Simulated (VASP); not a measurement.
Input of a VASP 6.6.1 run:

INCAR

```
SYSTEM = PrHRh3
PREC = Accurate ; ENCUT = 500
EDIFF = 1E-6 ; ISMEAR = 0
SIGMA = 0.1 ; LREAL = .False.
LASPH = .True. ; NELM = 200
ALGO = Normal ; ISIF = 2
LWAVE = .False. ; LCHARG = .False.
GGA = PE ; NBANDS = 68
GGA_COMPAT = .False. ; LMAXMIX = 6
```

File KPOINTS:

```
regular mesh
0
Gamma
  6 6 2
  0 0 0
```

File POSCAR:

```
PrHRh3
1.0
    4.7284966677      0.0000000000      0.0000000000
   -2.3642483339      4.0949982360      0.0000000000
    0.0000000000      0.0000000000      9.7041954629
Pr H Rh
2 2 6
Direct
    0.0000000000      0.0000000000      0.0000000000
    0.0000000000      0.0000000000      0.5000000000
    0.0000000000      0.0000000000      0.2500000000
    0.0000000000      0.0000000000      0.7500000000
    0.6288751409      0.0000000000      0.2500000000
    0.0000000000      0.6288751409      0.2500000000
    0.3711248591      0.3711248591      0.2500000000
    0.3711248591      0.0000000000      0.7500000000
    0.0000000000      0.3711248591      0.7500000000
    0.6288751409      0.6288751409      0.7500000000
```

Potentials or basis: VASP PAW PBE potentials, release 64 (Pr_3, H, Rh_pv), 4f in core.

Launch:

```bash
$ cat potpaw_PBE.64/Pr_3/POTCAR potpaw_PBE.64/H/POTCAR potpaw_PBE.64/Rh_pv/POTCAR > POTCAR
$ mpirun -np 1 vasp_std > vasp.out
```

Q: Estimate the band gap on the k mesh.

A: Zero (bands 57 and 58 overlap by 0.36 eV).

Q: What does it give for the largest force?

A: 0.127 eV/Å.

Stress tensor (GPa, compression positive):
```
-0.60  0.00  0.00
 0.00 -0.60  0.00
 0.00  0.00  0.92
```

Caveat: spin-orbit coupling is left out, which moves the levels of the heavy elements; the 4f electrons are frozen in the core, so they carry no moment and show no levels. Spin polarisation is off, so any magnetic state and its effect on volume and gap are missing.

The PBE single point behind this (10 atoms in its input) needed 90 s of wall time on one MPI rank of Intel Xeon 6975P-C (Granite Rapids). The host was shared with other jobs.
